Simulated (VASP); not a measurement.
# MgO2 (R-3m) in VASP: notebook

MgO2 is run at these levels: PBEsol; tasks: single point.

All numbers are computed with VASP 6.6.1; they aren't measurements. Logs are shortened: lines on timing, memory, paths and dates and some standing lists are left out, and cuts for length are marked.

### 1 The cell of the first run

Symmetry: R-3m, No. 166, trigonal system. The conventional cell has a = 3.466 Å, b = 3.466 Å, c = 10.063 Å, α = 90.00°, β = 90.00°, γ = 120.00°. Mg (site symmetry -3m) has 6 O at 2.22 Å within 2.9 Å. O (site symmetry 3m) has 1 O at 1.43 Å within 1.9 Å.

### 2 Single point, PBEsol (strain +0.080 along x and y, -0.040 along z)

INCAR reads:

```
ALGO     = Normal         # electronic algorithm
EDIFF    = 1E-6           # SCF threshold, eV
ENCUT    = 840            # plane-wave cutoff, eV
GGA      = PS             # functional
GGA_COMPAT= False        
ISIF     = 2              # what is computed and relaxed
ISMEAR   = 0              # smearing method
LASPH    = True           # aspherical terms in the spheres
LCHARG   = False          # write CHGCAR
LREAL    = False          # projectors in reciprocal space
LWAVE    = False          # write WAVECAR
NBANDS   = 18             # bands
NELM     = 120            # most SCF steps
PREC     = Accurate       # precision mode
SIGMA    = 0.05           # smearing width, eV
```

KPOINTS reads:

```
k-points
0
Gamma
  12 12 12
```

POSCAR reads:

```
MgO2
1.0
    1.7331418973      1.0006299410      3.3542197199
   -1.7331418973      1.0006299410      3.3542197199
    0.0000000000     -2.0012598819      3.3542197199
Mg O
1 2
Direct
    0.0000000000      0.0000000000      0.0000000000
    0.4287860000      0.4287860000      0.4287860000
    0.5712140000      0.5712140000      0.5712140000
```

Potentials or basis: VASP PAW PBE potentials, release 64 (Mg_sv, O).

Started as:

```console
$ cat potpaw_PBE.64/Mg_sv/POTCAR potpaw_PBE.64/O/POTCAR > POTCAR
$ mpirun -np 1 vasp_std > vasp.out
```

OUTCAR:

```text
EDIFF = 1E-6
   ENCUT = 840
   GGA = PS
   ISIF = 2
   ISMEAR = 0
   LASPH = True
   LREAL = False
   NELM = 120
   PREC = Accurate

 ion  position               nearest neighbor table
   1  0.000  0.000  0.000-
   2  0.429  0.429  0.429-   3 1.43
   3  0.571  0.571  0.571-   2 1.43

  LATTYP: Found a trigonal (rhomboedric) cell.
 ALAT       =     3.9058713553
 COS(alpha) =     0.6062120998

  Lattice vectors:

 A1 = (   1.7331418973,   1.0006299410,   3.3542197199)
 A2 = (  -1.7331418973,   1.0006299410,   3.3542197199)
 A3 = (   0.0000000000,  -2.0012598819,   3.3542197199)

Analysis of symmetry for initial positions (statically):
=====================================================================
 Subroutine PRICEL returns:
 Original cell was already a primitive cell.

 Routine SETGRP: Setting up the symmetry group for a
 trigonal (rhombohedral) supercell.

 Subroutine GETGRP returns: Found 12 space group operations
 (whereof 12 operations were pure point group operations)
 out of a pool of 12 trial point group operations.

The static configuration has the point symmetry D_3d.

Analysis of symmetry for dynamics (positions and initial velocities):
=====================================================================
 Subroutine PRICEL returns:
 Original cell was already a primitive cell.

 Routine SETGRP: Setting up the symmetry group for a
 trigonal (rhombohedral) supercell.

 Subroutine GETGRP returns: Found 12 space group operations
 (whereof 12 operations were pure point group operations)
 out of a pool of 12 trial point group operations.

The dynamic configuration has the point symmetry D_3d.

 Subroutine INISYM returns: Found 12 space group operations
 (whereof 12 operations are pure point group operations),
 and found     1 'primitive' translations

----------------------------------------------------------------------------------------

                                     Primitive cell

  volume of cell :      34.9020

  direct lattice vectors                    reciprocal lattice vectors
     1.733141897  1.000629941  3.354219720     0.288493401  0.166561743  0.099377310
    -1.733141897  1.000629941  3.354219720    -0.288493401  0.166561743  0.099377310
     0.000000000 -2.001259882  3.354219720     0.000000000 -0.333123485  0.099377310

  length of vectors
     3.905871355  3.905871355  3.905871355     0.347630704  0.347630704  0.347630704

  position of ions in fractional coordinates (direct lattice)
     0.000000000  0.000000000  0.000000000
     0.428786000  0.428786000  0.428786000
     0.571214000  0.571214000  0.571214000

  ion indices of the primitive-cell ions
   primitive index   ion index
                 1           1
                 2           2
                 3           3

----------------------------------------------------------------------------------------

 KPOINTS: k-points

Automatic generation of k-mesh.
 Grid dimensions read from file:
 generate k-points for:   12   12   12

 Generating k-lattice:

  Cartesian coordinates                     Fractional coordinates (reciprocal lattice)
     0.024041117  0.013880145  0.008281443     0.083333333  0.000000000 -0.000000000
    -0.024041117  0.013880145  0.008281443     0.000000000  0.083333333 -0.000000000
     0.000000000 -0.027760290  0.008281443    -0.000000000 -0.000000000  0.083333333

  Length of vectors
     0.028969225  0.028969225  0.028969225

  Shift w.r.t. Gamma in fractional coordinates (k-lattice)
     0.000000000  0.000000000  0.000000000

 Subroutine IBZKPT returns following result:
 ===========================================

 Found    189 irreducible k-points:

 Following reciprocal coordinates:
            Coordinates               Weight
  0.000000  0.000000  0.000000      1.000000
  0.083333 -0.000000 -0.000000      6.000000
  0.166667 -0.000000 -0.000000      6.000000
  0.250000 -0.000000  0.000000      6.000000
  0.333333 -0.000000  0.000000      6.000000
  0.416667 -0.000000  0.000000      6.000000
[... 16 lines left out ...]
  0.500000  0.166667  0.000000     12.000000
 -0.416667  0.166667  0.000000     12.000000
 [... further k-points ...]
   k-points           NKPTS =    189   k-points in BZ     NKDIM =    189   number of bands    NBANDS=     18
   number of dos      NEDOS =    301   number of ions     NIONS =      3
   total plane-waves  NPLWV =  64000
   dimension x,y,z NGX =    40 NGY =   40 NGZ =   40
   dimension x,y,z NGXF=    80 NGYF=   80 NGZF=   80
   ions per type =               1   2
   NGX,Y,Z   is equivalent  to a cutoff of  17.03, 17.03, 17.03 a.u.
   NGXF,Y,Z  is equivalent  to a cutoff of  34.05, 34.05, 34.05 a.u.
 SYSTEM =  unknown system
   PREC   = accura    normal or accurate (medium, high low for compatibility)
   ISTART =      0    job   : 0-new  1-cont  2-samecut
   ICHARG =      2    charge: 1-file 2-atom 10-const
   ISPIN  =      1    spin polarized calculation?
   LNONCOLLINEAR =      F non collinear calculations
   LSORBIT =      F    spin-orbit coupling
   LASPH  =      T    aspherical Exc in radial PAW
   ENCUT  =  840.0 eV  61.74 Ry    7.86 a.u.   9.23  9.23  9.23*2*pi/ulx,y,z
   NELM   =    120;   NELMIN=  2; NELMDL= -5     # of ELM steps
   EDIFF  = 0.1E-05   stopping-criterion for ELM
   LREAL  =      F    real-space projection
   EDIFFG = 0.1E-04   stopping-criterion for IOM
   NSW    =      0    number of steps for IOM
   IBRION =     -1    ionic relax: 0-MD 1-quasi-New 2-CG
   NFREE  =      0    steps in history (QN), initial steepest desc. (CG)
   ISIF   =      2    stress and relaxation
   ISYM   =      2    0-nonsym 1-usesym 2-fastsym
   POTIM  = 0.5000    time-step for ionic-motion
   TEBEG  =    0.0;   TEEND  =   0.0 temperature during run
   PSTRESS=    0.0 pullay stress
   NELECT =      22.0000    total number of electrons
   NUPDOWN=      -1.0000    fix difference up-down
   EMIN   =  10.00;   EMAX   =-10.00  energy-range for DOS
   EFERMI =   0.00;   METHOD = LEGACY
   ISMEAR =     0;   SIGMA  =   0.05  broadening in eV -4-tet -1-fermi 0-gaus
   EFERMI_NEDOS =   21; number of points for ismear=-14 and -15
   IALGO  =     38    algorithm
   IMIX   =      4    mixing-type and parameters
     AMIX     =   0.40;   BMIX     =  1.00
     AMIX_MAG =   1.60;   BMIX_MAG =  1.00
  volume/ion in A,a.u.               =      11.63        78.51
  Fermi-wavevector in a.u.,A,eV,Ry     =   1.403672  2.652555 26.807488  1.970295
  Thomas-Fermi vector in A             =   2.526310
   LORBIT       =      0    0 simple, 1 ext, 2 COOP (PROOUT), +10 PAW based schemes
   GGA     = PS    functional components
   LHFCALC =     F    Hartree Fock is set to
   AEXX    =    0.0000 exact exchange contribution
   IVDW    =     0    specifies the selected vdW correction
   LEPSILON=     F    determine dielectric tensor
   LRPA    =     F    only Hartree local field effects (RPA)
 non-spin polarized calculation
 Gauss-broadening in eV      SIGMA  =   0.05
  energy-cutoff  :      840.00
  volume of cell :       34.90
 maximum number of plane-waves:      1948
 NGX is ok and might be reduce to    40

 number of electron      22.0000002 magnetization

 Free energy of the ion-electron system (eV)
  ---------------------------------------------------
  ext. energy  EPLUGINS =         0.00000000
  ---------------------------------------------------
  free energy    TOTEN  =       -16.77565876 eV

  energy without entropy =      -16.77565876  energy(sigma->0) =      -16.77565876

 E-fermi :   2.5659     XC(G=0): -10.0004

 val. band max:        2.2631693492   @ k =   0.5000   0.5000   0.0000
 cond. band min:       4.6447446983   @ k =   0.3333   0.3333   0.3333
 fundamental gap:      2.3815753491
 Fermi energy:         2.5659275336

 k-point     1 :       0.0000    0.0000    0.0000
  band No.  band energies     occupation
      1     -71.8778      2.00000
      2     -38.8802      2.00000
      3     -38.7972      2.00000
      4     -38.7972      2.00000
      5     -19.6488      2.00000
      6     -11.8303      2.00000
[... 10 lines left out ...]
     17      15.9559      0.00000
     18      16.3208      0.00000

 k-point     2 :       0.0833   -0.0000   -0.0000
  band No.  band energies     occupation
      1     -71.8778      2.00000
      2     -38.8801      2.00000
      3     -38.7981      2.00000
      4     -38.7974      2.00000
      5     -19.6293      2.00000
      6     -11.8561      2.00000
[... 10 lines left out ...]
     17      16.0572      0.00000
     18      16.1882      0.00000

 k-point     3 :       0.1667   -0.0000   -0.0000
  band No.  band energies     occupation
      1     -71.8777      2.00000
      2     -38.8800      2.00000
      3     -38.8006      2.00000
      4     -38.7979      2.00000
      5     -19.5755      2.00000
      6     -11.9263      2.00000
[... 10 lines left out ...]
     17      15.6521      0.00000
     18      16.5277      0.00000

 k-point     4 :       0.2500   -0.0000    0.0000
  band No.  band energies     occupation
      1     -71.8775      2.00000
      2     -38.8798      2.00000
      3     -38.8039      2.00000
      4     -38.7986      2.00000
      5     -19.5006      2.00000
      6     -12.0212      2.00000
[... 375 lines left out ...]
      4     -38.8008      2.00000
      5     -19.3621      2.00000
      6     -12.3049      2.00000
[... 10 lines left out ...]
     17      15.7802      0.00000
     18      17.7427      0.00000

 k-point    23 :       0.5000    0.1667    0.0000
  band No.  band energies     occupation
      1     -71.8772      2.00000
      2     -38.8797      2.00000
      3     -38.8088      2.00000
      4     -38.8017      2.00000
      5     -19.3240      2.00000
      6     -12.3107      2.00000
[... 10 lines left out ...]
     17      15.8458      0.00000
     18      17.4124      0.00000

 k-point    24 :      -0.4167    0.1667    0.0000
  band No.  band energies     occupation
      1     -71.8771      2.00000
      2     -38.8795      2.00000
      3     -38.8094      2.00000
      4     -38.8020      2.00000
      5     -19.3208      2.00000
      6     -12.2658      2.00000
[... 10 lines left out ...]
     17      15.9824      0.00000
     18      17.0670      0.00000

 [... further k-points ...]

------------------------ aborting loop because EDIFF is reached ----------------------------------------

  FORCE on cell =-STRESS in cart. coord.  units (eV):
  Direction    XX          YY          ZZ          XY          YZ          ZX
  --------------------------------------------------------------------------------------
  -------------------------------------------------------------------------------------
  Total       -4.1486426     -4.1486426      2.4749898      0.0000000      0.0000000      0.0000000
  in kB     -190.4435345   -190.4435345    113.6144653      0.0000000      0.0000000      0.0000000
  external PRESSURE =     -89.0908679 kB  Pullay stress =       0.0000000 kB

 VOLUME and BASIS-vectors are now :
 -----------------------------------------------------------------------------
  energy-cutoff  :      840.00
  volume of cell :       34.90
      direct lattice vectors                 reciprocal lattice vectors
     1.733141897  1.000629941  3.354219720     0.288493401  0.166561743  0.099377310
    -1.733141897  1.000629941  3.354219720    -0.288493401  0.166561743  0.099377310
     0.000000000 -2.001259882  3.354219720     0.000000000 -0.333123485  0.099377310

 POSITION                                       TOTAL-FORCE (eV/Angst)
 -----------------------------------------------------------------------------------
      0.00000      0.00000      0.00000         0.000000      0.000000     -0.000000
      0.00000      0.00000      4.31473         0.000000     -0.000000     -1.989922
      0.00000      0.00000      5.74793         0.000000      0.000000      1.989922
 -----------------------------------------------------------------------------------
    total drift:                                0.000000     -0.000000      0.000000

  FREE ENERGIE OF THE ION-ELECTRON SYSTEM (eV)
  ---------------------------------------------------
  free  energy   TOTEN  =       -16.7756587644 eV

  energy  without entropy=      -16.7756587644  energy(sigma->0) =      -16.77565876
```

Run time: 4.7 min. Hardware: 1 thread of Intel Xeon Platinum 8259CL at 2.50GHz (Skylake/Cascade Lake), shared host; peak memory 0.38 GiB.

What came out:

```yaml
Free_energy: -16.7757 eV
Pressure: -8.9 GPa
Largest_force: 1.990 eV/Å
Band_gap_on_the_k_mesh: 2.38 eV (least direct gap 2.63 eV)
```

Forces in eV/Å, atoms in the order of the input:
```
Mg   0.000  0.000  0.000
O    0.000  0.000 -1.990
O    0.000  0.000  1.990
```

Caveat: the cell differs from its parent crystal (strain +0.080 along x and y, -0.040 along z); the stress differs along the axes, from -19 to 11 GPa; the PAW data sets were made with another functional, which shifts forces and pressure a little.

### 3 Single point, PBEsol (strain -0.040 along x and y, +0.000 along z)

INCAR reads:

```
PREC = Accurate
ENCUT = 840
EDIFF = 1E-6
ISMEAR = 0
SIGMA = 0.05
LREAL = F
LASPH = T
NELM = 120
ALGO = Normal
ISIF = 2
LWAVE = F
LCHARG = F
GGA = PS
NBANDS = 18
GGA_COMPAT = F
```

KPOINTS reads:

```
regular mesh
0
Gamma
  12 12 12
```

POSCAR reads:

```
MgO2
1.0
    1.5405705754      0.8894488364      3.4939788749
   -1.5405705754      0.8894488364      3.4939788749
    0.0000000000     -1.7788976728      3.4939788749
Mg O
1 2
Direct
    0.0000000000      0.0000000000      0.0000000000
    0.4287860000      0.4287860000      0.4287860000
    0.5712140000      0.5712140000      0.5712140000
```

Potentials or basis: VASP PAW PBE potentials, release 64 (Mg_sv, O).

Started as:

```console
$ cat potpaw_PBE.64/Mg_sv/POTCAR potpaw_PBE.64/O/POTCAR > POTCAR
$ mpirun -np 1 vasp_std > vasp.out
```

Wall time 1.7 min (1 thread of Intel Xeon 6975P-C (Granite Rapids), shared host); peak memory 0.36 GiB.

The run converged. Its results:

```
Free energy            : -17.1432 eV
Pressure               : 4.9 GPa
Largest force          : 0.756 eV/Å
Band gap on the k mesh : 2.07 eV
```

Forces in eV/Å, atoms in the order of the input:
```
Mg   0.000  0.000  0.000
O    0.000  0.000  0.756
O    0.000  0.000 -0.756
```

Stress tensor (GPa, compression positive):
```
 9.36  0.00  0.00
 0.00  9.36  0.00
 0.00  0.00 -4.10
```

Levels at points of the mesh, in eV from the valence-band top:
| k point | band 7 | band 8 | band 9 | band 10 | band 11 | band 12 | band 13 | band 14 | band 15 | band 16 |
| --- | --- | --- | --- | --- | --- | --- | --- | --- | --- | --- |
| (0.00, 0.00, 0.00) | -8.09 | -3.26 | -3.26 | -0.87 | -0.87 | 4.72 | 5.20 | 12.41 | 14.14 | 15.50 |
| (0.50, 0.00, 0.00) | -6.94 | -6.37 | -3.70 | -1.40 | -1.32 | 3.98 | 9.14 | 11.35 | 13.12 | 14.54 |
| (0.50, 0.50, 0.00) | -6.28 | -5.68 | -4.34 | -2.42 | -0.24 | 3.32 | 8.29 | 11.90 | 13.10 | 13.24 |
| (0.50, 0.50, 0.50) | -5.07 | -3.82 | -3.82 | 0.00 | 0.00 | 2.07 | 5.41 | 10.03 | 15.23 | 15.23 |

Caveat: the cell differs from its parent crystal (strain -0.040 along x and y, +0.000 along z); the stress differs along the axes, from -4 to 9 GPa; the PAW data sets were made with another functional, which shifts forces and pressure a little.
